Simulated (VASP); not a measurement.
RaSi, 2 atoms in the cell. It takes space group Fm-3m (No. 225, cubic). The conventional cell has a = 7.012 Å, b = 7.012 Å, c = 7.012 Å, α = 90.00°, β = 90.00°, γ = 90.00°. Ra (site symmetry m-3m) has 6 Si at 3.51 Å within 4.6 Å. Si (site symmetry m-3m) has 6 Ra at 3.51 Å within 4.6 Å. 

- Program: VASP 6.6.1
- Task: single point
- Functional: r2SCAN
- Potentials or basis: VASP PAW PBE potentials, release 64 (Ra_sv, Si)
- Cutoff: 520 eV
- k mesh: 8 × 8 × 8
- Occupations: gaussian, width 0.05 eV
- Spin: no spin polarisation
- Dipole correction: no
- Further INCAR settings: ALGO = Normal; EDIFF = 1e-07; NBANDS = 14

Potentials or basis: VASP PAW PBE potentials, release 64 (Ra_sv, Si).

Run with:

```bash
$ cat potpaw_PBE.64/Ra_sv/POTCAR potpaw_PBE.64/Si/POTCAR > POTCAR
$ cp INCAR.step1 INCAR
$ mpirun -np 1 vasp_std > vasp.out
$ cp INCAR.step2 INCAR
$ mpirun -np 1 vasp_std > vasp.out
```

Hardware: 1 thread of Intel(R) Xeon(R) 6975P-C (Granite Rapids) (shared host).

Q: Estimate the wall time of this run.

A: Wall time 98 s on 1 thread of Intel(R) Xeon(R) 6975P-C (Granite Rapids) (shared host), peak memory 0.29 GiB. Counts: k points 29.
